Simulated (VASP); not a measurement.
# H3C4S4N in VASP: notebook, part 2 of 2

VASP 6.6.1. Earlier steps stand in the parts before.

## 3. Single point, PBE+D3(BJ)

INCAR

```
SYSTEM = H3C4S4N
PREC     = Accurate       ! precision mode
ENCUT    = 520            ! plane-wave cutoff, eV
EDIFF    = 1E-6           ! SCF threshold, eV
ISMEAR   = -1             ! smearing method
SIGMA    = 0.02           ! smearing width, eV
LREAL    = Auto         
LASPH    = .True.         ! aspherical terms in the spheres
NELM     = 120            ! most SCF steps
ALGO     = Normal         ! electronic algorithm
ISIF     = 2              ! what is computed and relaxed
LWAVE    = .False.        ! write WAVECAR
LCHARG   = .False.        ! write CHGCAR
GGA      = PE             ! functional
IVDW     = 12             ! dispersion correction
NBANDS   = 96             ! bands
GGA_COMPAT= .False.
```

KPOINTS

```
Automatic mesh
0
Gamma
  1 1 1
  0 0 0
```

POSCAR

```
H3C4S4N
1.0
    9.5133700000      0.0000000000      0.0000000000
    0.0000000000      9.5133700000      0.0000000000
    0.0000000000      0.0000000000      9.5133700000
C N H S
12 3 9 12
Direct
    0.2668665257      0.7861882803      1.0253989911
    0.1697610836      0.6953477054      0.9402031036
    0.2576899669      0.3172062056      0.8548705664
    0.2707137429      0.2109242046      0.9704342415
    0.4372267661      0.8925123274      0.3068838908
    0.4602469997      0.7316860377      0.3134220576
    0.9949891574     -0.0359178714      0.8193205983
    0.0367693047      0.2883625887      0.3215789988
    0.7021171257      0.4552540267      0.8100914818
    0.8689560061      0.6802531595      0.1965864883
    0.5711015129      0.2579212203      0.3510743301
    0.6379968402      0.9312157521      0.6602812673
    0.1107283749      0.6238693544      0.8639104755
    0.2693787795      0.1145755920      1.0483246210
    0.4803450302      0.6212624969      0.2678966549
    0.3925633083      0.7610762537      1.0447191689
    0.2741930567      0.8898108662      0.9719268776
    0.1961134698      0.7871238058      1.1257104475
    0.2639022765      0.4277138385      0.9073230622
    0.3408255960      0.2978439817      0.7573236403
    0.1524801411      0.3086918726      0.8018609599
    0.4057237341      0.9233951796      0.1980791244
    0.3528718004      0.9370286239      0.3826824774
    0.5595703731      0.9211667369      0.3251844509
    0.8787527448     -0.0566991508      0.9278941111
    1.1175745293     -0.0045620006      0.7141107725
   -0.0179221454      0.2661412307      0.4754571724
    0.0554482796      0.3397954668      0.1681423092
    0.6813778924      0.5835892013      0.6940758112
    0.7078984629      0.3144732098      0.8839874829
    0.7785358921      0.6711606928      0.0603676720
    0.9625295768      0.6564866078      0.3308291384
    0.4322548161      0.2996834981      0.4241924786
    0.6914794652      0.2396837293      0.2384749043
    0.5310841479      1.0016114164      0.7723446055
    0.7594890139      0.9098353160      0.5600433916
```

Potentials or basis: VASP PAW PBE potentials, release 64 (C, N, H, S).

Command:

```sh
> cat potpaw_PBE.64/C/POTCAR potpaw_PBE.64/N/POTCAR potpaw_PBE.64/H/POTCAR potpaw_PBE.64/S/POTCAR > POTCAR
> mpirun -np 1 vasp_gam > vasp.out
```

OUTCAR:

```text
SYSTEM = H3C4S4N
   PREC = Accurate
   ENCUT = 520
   EDIFF = 1E-6
   ISMEAR = -1
   LREAL = Auto
   LASPH = .True.
   NELM = 120
   ISIF = 2
   GGA = PE
   IVDW = 12
 IVDW          = 12

 ion  position               nearest neighbor table
   1  0.267  0.786  0.025-  17 1.11  18 1.17  16 1.23   2 1.50
   2  0.170  0.695  0.940-  13 1.14   1 1.50
   3  0.258  0.317  0.855-  21 1.12  19 1.17  20 1.23   4 1.50
   4  0.271  0.211  0.970-  14 1.18   3 1.50
   5  0.437  0.893  0.307-  22 1.12  23 1.16  24 1.21   6 1.55
   6  0.460  0.732  0.313-  15 1.15   5 1.55
   7  0.995  0.964  0.819-  25 1.53  26 1.57
   8  0.037  0.288  0.322-  28 1.55  27 1.57
   9  0.702  0.455  0.810-  30 1.51  29 1.66
  10  0.869  0.680  0.197-  31 1.56  32 1.57
  11  0.571  0.258  0.351-  33 1.54  34 1.58
  12  0.638  0.931  0.660-  36 1.51  35 1.62
  13  0.111  0.624  0.864-   2 1.14
  14  0.269  0.115  0.048-   4 1.18
  15  0.480  0.621  0.268-   6 1.15
  16  0.393  0.761  0.045-   1 1.23
  17  0.274  0.890  0.972-   1 1.11
[... 17 lines left out ...]
  35  0.531  0.002  0.772-  12 1.62
  36  0.759  0.910  0.560-  12 1.51

  LATTYP: Found a simple cubic cell.
 ALAT       =     9.5133700000

  Lattice vectors:

 A1 = (   9.5133700000,   0.0000000000,   0.0000000000)
 A2 = (   0.0000000000,   9.5133700000,   0.0000000000)
 A3 = (   0.0000000000,   0.0000000000,   9.5133700000)

Analysis of symmetry for initial positions (statically):
=====================================================================
 Subroutine PRICEL returns:
 Original cell was already a primitive cell.

 Routine SETGRP: Setting up the symmetry group for a
 simple cubic supercell.

 Subroutine GETGRP returns: Found  1 space group operations
 (whereof  1 operations were pure point group operations)
 out of a pool of 48 trial point group operations.
[... 179 lines left out ...]
     AMIX_MAG =   1.60;   BMIX_MAG =  1.00
  volume/ion in A,a.u.               =      23.92       161.40
  Fermi-wavevector in a.u.,A,eV,Ry     =   0.901975  1.704486 11.069146  0.813559
  Thomas-Fermi vector in A             =   2.025122
   LORBIT       =      0    0 simple, 1 ext, 2 COOP (PROOUT), +10 PAW based schemes
   GGA     = PE    functional components
   LHFCALC =     F    Hartree Fock is set to
   AEXX    =    0.0000 exact exchange contribution
   IVDW    =    12    specifies the selected vdW correction
   LEPSILON=     F    determine dielectric tensor
   LRPA    =     F    only Hartree local field effects (RPA)
 non-spin polarized calculation
  energy-cutoff  :      520.00
  volume of cell :      861.00
 maximum number of plane-waves:     11516
 NGX is ok and might be reduce to    70
   NGX = 35   NGY = 35   NGZ = 35

 number of electron     144.0000001 magnetization

 Free energy of the ion-electron system (eV)
  ---------------------------------------------------
  ext. energy  EPLUGINS =         0.00000000
  ---------------------------------------------------
  free energy    TOTEN  =      -206.84811186 eV

  energy without entropy =     -206.84811186  energy(sigma->0) =     -206.84811186

 E-fermi :  -1.4507     XC(G=0):  -6.3776

 val. band max:       -1.9950828065   @ k =   0.0000   0.0000   0.0000
 cond. band min:       0.7177535118   @ k =   0.0000   0.0000   0.0000
 fundamental gap:      2.7128363184
 Fermi energy:        -1.4507232655

 k-point     1 :       0.0000    0.0000    0.0000
  band No.  band energies     occupation
      1     -18.6238      2.00000
      2     -18.5642      2.00000
      3     -18.5093      2.00000
      4     -17.4361      2.00000
      5     -17.1986      2.00000
      6     -17.1420      2.00000
[... 76 lines left out ...]
     83       1.7002      0.00000
     84       1.8600      0.00000
 [bands above 84 left out]

------------------------ aborting loop because EDIFF is reached ----------------------------------------

 Edisp (eV)   -2.99203

 E8    (eV) :    -0.9211

  FORCE on cell =-STRESS in cart. coord.  units (eV):
  Direction    XX          YY          ZZ          XY          YZ          ZX
  --------------------------------------------------------------------------------------
  -------------------------------------------------------------------------------------
  Total     -12.16407    -2.59594    -7.90464     2.20053     3.94176     0.48452
  in kB     -22.63531    -4.83062   -14.70921     4.09482     7.33496     0.90162
  external pressure =      -14.06 kB  Pullay stress =        0.00 kB

 VOLUME and BASIS-vectors are now :
 -----------------------------------------------------------------------------
  energy-cutoff  :      520.00
  volume of cell :      861.00
      direct lattice vectors                 reciprocal lattice vectors
     9.513370000  0.000000000  0.000000000     0.105115222  0.000000000  0.000000000
     0.000000000  9.513370000  0.000000000     0.000000000  0.105115222  0.000000000
     0.000000000  0.000000000  9.513370000     0.000000000  0.000000000  0.105115222

 POSITION                                       TOTAL-FORCE (eV/Angst)
 -----------------------------------------------------------------------------------
      2.53880      7.47930      0.24163        -0.275281     -0.522301      0.672941
      1.61500      6.61510      8.94450         4.062697      1.975943      1.631899
      2.45150      3.01770      8.13270         1.084802      0.375680     -0.439615
      2.57540      2.00660      9.23210        -0.194452     -0.739832     -1.071020
      4.15950      8.49080      2.91950         1.862820     -1.089456      1.099443
      4.37850      6.96080      2.98170        -1.489561      3.791487     -0.636829
[... 28 lines left out ...]
      5.05240      0.01533      7.34760         0.837433     -1.395935     -1.246866
      7.22530      8.65560      5.32790         1.416972     -0.804886     -1.583695
 -----------------------------------------------------------------------------------
    total drift:                                0.007946     -0.027102      0.011275

  FREE ENERGIE OF THE ION-ELECTRON SYSTEM (eV)
  ---------------------------------------------------
  free  energy   TOTEN  =      -209.8401441976 eV

  energy  without entropy=     -209.8401441976  energy(sigma->0) =     -209.84014420
```

OSZICAR:

```text
N       E                     dE             d eps       ncg     rms          rms(c)
DAV:   1     0.119442342862E+04    0.11944E+04   -0.66534E+04   192   0.130E+03
DAV:   2    -0.536013591755E+02   -0.12480E+04   -0.11878E+04   240   0.269E+02
DAV:   3    -0.217495914677E+03   -0.16389E+03   -0.16159E+03   232   0.103E+02
DAV:   4    -0.223633560517E+03   -0.61376E+01   -0.60494E+01   224   0.233E+01
DAV:   5    -0.223887414222E+03   -0.25385E+00   -0.25350E+00   240   0.434E+00    0.545E+01
DAV:   6    -0.209036261274E+03    0.14851E+02   -0.34389E+01   224   0.181E+01    0.278E+01
DAV:   7    -0.207038710834E+03    0.19976E+01   -0.94004E+00   232   0.989E+00    0.130E+01
DAV:   8    -0.206919657131E+03    0.11905E+00   -0.23255E+00   232   0.460E+00    0.380E+00
DAV:   9    -0.206860501408E+03    0.59156E-01   -0.34646E-01   224   0.183E+00    0.156E+00
DAV:  10    -0.206851205591E+03    0.92958E-02   -0.79126E-02   232   0.854E-01    0.894E-01
DAV:  11    -0.206849588103E+03    0.16175E-02   -0.82026E-03   232   0.316E-01    0.409E-01
DAV:  12    -0.206848920505E+03    0.66760E-03   -0.19539E-03   264   0.160E-01    0.143E-01
DAV:  13    -0.206848307910E+03    0.61260E-03   -0.84394E-04   232   0.123E-01    0.529E-02
DAV:  14    -0.206848178256E+03    0.12965E-03   -0.54917E-04   256   0.798E-02    0.452E-02
DAV:  15    -0.206848124321E+03    0.53935E-04   -0.10392E-04   240   0.386E-02    0.224E-02
DAV:  16    -0.206848113240E+03    0.11081E-04   -0.29548E-05   256   0.215E-02    0.125E-02
DAV:  17    -0.206848111960E+03    0.12798E-05   -0.11518E-05   224   0.107E-02    0.930E-03
DAV:  18    -0.206848111860E+03    0.10025E-06   -0.92194E-07   136   0.382E-03
   1 F= -.20984014E+03 E0= -.20984014E+03  d E =-.171414E-11
```

stdout:

```text
POSCAR found type information on POSCAR C N H S
 POSCAR found :  4 types and      36 ions
 scaLAPACK will be used
 LDA part: xc-table for (Slater+PW92), standard interpolation
 POSCAR, INCAR and KPOINTS ok, starting setup
 FFT: planning ... GRIDC
 FFT: planning ... GRID_SOFT
 FFT: planning ... GRID
 WAVECAR not read
 entering main loop
```

Run time: 2.7 min. Hardware: 1 thread of Intel Xeon 8481C, shared host; peak memory 0.74 GiB.

What came out:

```
Free energy                : -209.8401 eV
Pressure                   : -1.4 GPa
Largest force              : 5.511 eV/Å
Band gap on the k mesh     : 2.71 eV
Dispersion energy per atom : -0.083 eV
```

Forces on the atoms (eV/Å):
```
C   -0.275 -0.522  0.673
C    4.063  1.976  1.632
C    1.085  0.376 -0.440
C   -0.194 -0.740 -1.071
C    1.863 -1.089  1.099
C   -1.490  3.791 -0.637
C    1.177  0.639 -0.863
C   -0.886  0.638  0.457
C   -0.831  3.616 -4.076
C    0.208 -0.927  0.295
C    0.393  0.346 -1.688
C   -2.361  2.353  2.708
N   -1.991 -1.771 -1.679
N    0.405  1.294 -0.638
N    0.450 -2.012 -0.040
H   -3.222 -0.486 -0.498
H   -0.559 -0.244  0.513
H    1.804  0.682 -0.868
H    0.176 -1.551 -1.195
H   -1.517  0.531  2.550
H    0.553 -0.016  0.628
H    0.282 -0.279  0.634
H    1.676 -0.682 -0.748
H   -2.715  0.456 -0.054
S   -0.844  0.060  0.759
S   -0.130 -0.251 -0.127
S    0.558 -0.326 -0.153
S    0.203 -0.171 -0.108
S    0.525 -2.252  2.584
S    0.266 -1.585  1.387
S   -0.038  0.141  0.454
S   -0.331  0.594 -0.403
S   -0.288 -0.161  0.859
S   -0.269 -0.225  0.883
S    0.837 -1.396 -1.247
S    1.417 -0.805 -1.584
```

Caveat: the k points lie up to 0.66 Å⁻¹ apart; the atoms stand as in a frame of molecular dynamics.
